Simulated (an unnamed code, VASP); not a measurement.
**One calculation of S, two programs**

POSCAR

```
S
1.0
    3.0724470512      0.0000000000      0.0000000000
    0.0000000000      3.0724470512      0.0000000000
    0.0000000000      0.0000000000      3.0724470512
S
1
Direct
    0.0000000000      0.0000000000      0.0000000000
```

File INCAR.step1:

```
SYSTEM = S
  PREC = Accurate
  ENCUT = 600
  ISMEAR = 0
  SIGMA = 0.1
  LREAL = .False.
  LASPH = .True.
  NELM = 100
  GGA = PE
  ALGO = Normal
  EDIFF = 1E-4
  LWAVE = .True.
  LCHARG = .False.
```

Contents of INCAR.step2:

```
SYSTEM = S
  PREC = Accurate
  ENCUT = 600
  EDIFF = 1E-7
  ISMEAR = 0
  SIGMA = 0.1
  LREAL = .False.
  LASPH = .True.
  NELM = 100
  ALGO = Normal
  ISIF = 3
  LWAVE = .False.
  LCHARG = .False.
  METAGGA = R2SCAN
  LMIXTAU = .True.
  IBRION = 2
  NSW = 90
  EDIFFG = -0.04
  ISTART = 1
```

KPOINTS

```
Automatic mesh
0
Gamma
  6 6 6
  0 0 0
```

Input for the unnamed code:

```yaml
crystal:
  lattice:
    - [3.0724470512, 0.0, 0.0]
    - [0.0, 3.0724470512, 0.0]
    - [0.0, 0.0, 3.0724470512]
  atoms:
    - { symbol: S, position: [0.0, 0.0, 0.0] }
basis:
  ecutwfc: 500
kpoints:
  mp_grid: { grid: [6, 6, 6] }
hamiltonian:
  xc: r2scan
scf:
  occupations: { method: gaussian, width: 0.1 }
  lower_state_search: "off"
output:
  forces: true
  stress: true
  eigenvalues: true
relax:
  adjacent_minimum: "off"
  f_tol: 0.04
  max_steps: 70
  cell: { stress_tol: 0.4 }
```

Alike in both runs: task relaxation of cell and atoms; functional r2SCAN; k mesh 6 × 6 × 6; occupations gaussian, width 0.1 eV; no spin polarisation.

|  | VASP | unnamed code |
| --- | --- | --- |
| version | VASP 6.6.1 | unnamed code |
| potentials or method | VASP PAW PBE potentials, release 64 (S), cutoff 600 eV | scalar-relativistic, plane waves, PAW |
| valence electrons in the cell | 6 | 6 |

The unnamed code gave:

```
gap on the k mesh at the Fermi level, each at its own relaxed structure (eV) : none
relaxed volume (Å³/atom)                                                     : 16.55
relaxed cell length with the largest relative difference (Å)                 : 2.548
```

Question: Estimate VASP's values.

Answer: gap on the k mesh at the Fermi level, each at its own relaxed structure (eV): none; relaxed volume (Å³/atom): 16.63; relaxed cell length with the largest relative difference (Å): 2.552.

VASP's potentials were made for PBE, not for r2SCAN. A gap of «none» marks a metal or a gap that the smearing closes.

Noted on VASP's run: the volume moved by over 15 %.
